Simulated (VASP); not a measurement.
Set up this calculation in VASP 6.6.1, as the native input.

- Task: single point
- Functional: PBEsol
- Potentials or basis: VASP PAW PBE potentials, release 64 (Ni)
- Cutoff: 520 eV
- k mesh: 15 × 15 × 1
- Occupations: fermi-dirac, width 0.1 eV
- Spin: collinear spin, ferromagnetic start
- Starting moments: [1.0, 1.0, 1.0, 1.0, 1.0, 1.0] μB
- Dipole correction: yes
- k mesh for the DOS: 23 × 23 × 1
- Occupations for the DOS: tetrahedron
- Further INCAR settings: ALGO = Normal; EDIFF = 1e-06; NBANDS = 43

The system is Ni, a slab with vacuum.

```xyz
6
Lattice="2.4498 0.0000 0.0000 -1.2249 2.1216 0.0000 0.0000 0.0000 26.0011" Properties=species:S:1:pos:R:3 pbc="T T T"
Ni    0.0000    0.7072    8.0000
Ni    0.0000    2.1216   10.0002
Ni    1.2249    1.4144   12.0004
Ni    0.0000    0.7072   14.0007
Ni    0.0000    2.1216   16.0009
Ni    1.2249    1.4144   18.0011
```

One way to write it, as run:

POSCAR

```
Ni
1.0
    2.4497647886      0.0000000000      0.0000000000
   -1.2248823943      2.1215585402      0.0000000000
    0.0000000000      0.0000000000     26.0011000000
Ni
6
Direct
    0.1666666665      0.3333333335      0.3076788506
    0.5000000005      0.9999999995      0.3846073102
    0.8333333335      0.6666666665      0.4615357698
    0.1666666665      0.3333333335      0.5384642295
    0.5000000005      0.9999999995      0.6153926898
    0.8333333335      0.6666666665      0.6923211494
```

INCAR.step1

```
SYSTEM = Ni
ALGO = Normal
DIPOL = 0.5 0.5 0.500
EDIFF = 1E-6
ENCUT = 520
GGA = PS
IDIPOL = 3
ISIF = 2
ISMEAR = -1
ISPIN = 2
LASPH = .True.
LCHARG = .True.
LDIPOL = .True.
LMAXMIX = 4
LREAL = .False.
LWAVE = .False.
MAGMOM = 1 1 1 1 1 1
NBANDS = 43
NELM = 150
PREC = Accurate
SIGMA = 0.1
```

KPOINTS.step1

```
k-points
0
Gamma
  15 15 1
  0 0 0
```

INCAR.step2

```
SYSTEM = Ni
ALGO = Normal
DIPOL = 0.5 0.5 0.500
EDIFF = 1E-6
ENCUT = 520
GGA = PS
ICHARG = 11
IDIPOL = 3
ISIF = 2
ISMEAR = -5
ISPIN = 2
LASPH = .True.
LCHARG = .False.
LDIPOL = .True.
LMAXMIX = 4
LORBIT = 10
LREAL = .False.
LWAVE = .False.
MAGMOM = 1 1 1 1 1 1
NBANDS = 43
NEDOS = 1001
NELM = 150
PREC = Accurate
SIGMA = 0.1
```

KPOINTS.step2

```
k-points
0
Gamma
  23 23 1
  0 0 0
```

Potentials or basis: VASP PAW PBE potentials, release 64 (Ni).

Run with:

```sh
$ cat potpaw_PBE.64/Ni/POTCAR > POTCAR
$ cp INCAR.step1 INCAR
$ cp KPOINTS.step1 KPOINTS
$ mpirun -np 1 vasp_std > vasp.out
$ cp INCAR.step2 INCAR
$ cp KPOINTS.step2 KPOINTS
$ mpirun -np 1 vasp_std > vasp.out
```

It gave:

The net moment is 3.79 μB per cell, the site moments are Ni +0.64, +0.66, +0.63 (each value once) μB and the valence electrons inside the program's atomic spheres are Ni 9.26, 9.38 (each value once).

It took 27 min on 1 thread of Oxide Virtual Turin-like Processor, with other jobs on the host, peak memory 0.52 GiB.
